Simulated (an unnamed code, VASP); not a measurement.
**C in VASP and in the unnamed code**

```xyz
2
Lattice="0.0000 2.4411 3.2400 1.1755 0.0000 3.2400 1.1755 2.4411 0.0000" Properties=species:S:1:pos:R:3 pbc="T T T"
C     1.1755    0.8138    3.2400
C     1.1755    4.0683    3.2400
```

Change from the starting cell: volume 9.297 Å^3 an atom, stretch along b over the lengths across it, relative to the relaxed cell 1.1996.

Alike in both runs: task single point; functional PBE; dispersion D3(BJ); k mesh 18 × 18 × 18; occupations gaussian, width 0.03 eV; no spin polarisation.

```csv
,VASP,unnamed code
version,VASP 6.6.1,unnamed code
potentials or method,"VASP PAW PBE potentials, release 64 (C)","scalar-relativistic, plane waves, PAW"
plane-wave cutoff (eV),520,520
valence electrons in the cell,8,8
```

|  | VASP | unnamed code | unnamed code less VASP |
| --- | --- | --- | --- |
| gap on the k mesh at the Fermi level (eV) | 0.20 | 0.21 | +0.005 |
| least direct gap on the mesh (eV) | 0.20 | 0.21 | +0.005 |
| pressure (GPa) | -23.8 | -24.2 | -0.36 |
| traceless stress, the component that is largest in VASP (GPa) | -82.69 | -82.71 | -0.013 |
| rms of the force components (eV/Å) | 0.280 | 0.306 | +0.0259 |

Atom by atom the forces differ by 0.026 eV/Å (rms over components).

Time and hardware:

- unnamed code: 4.3 s of wall time on 1 thread of an AMD EPYC 9R45 (Zen 5), started by `dft run input.yaml --threads 1 --pin off --max-ram 2048MiB --backend cpu --events-out ev --progress --plain --runs-dir out`.

Each run was timed once on a host shared with other jobs, which can slow it. A run may also have computed things that aren't shown. The unnamed code was a development build. These times show the scale of the cost.
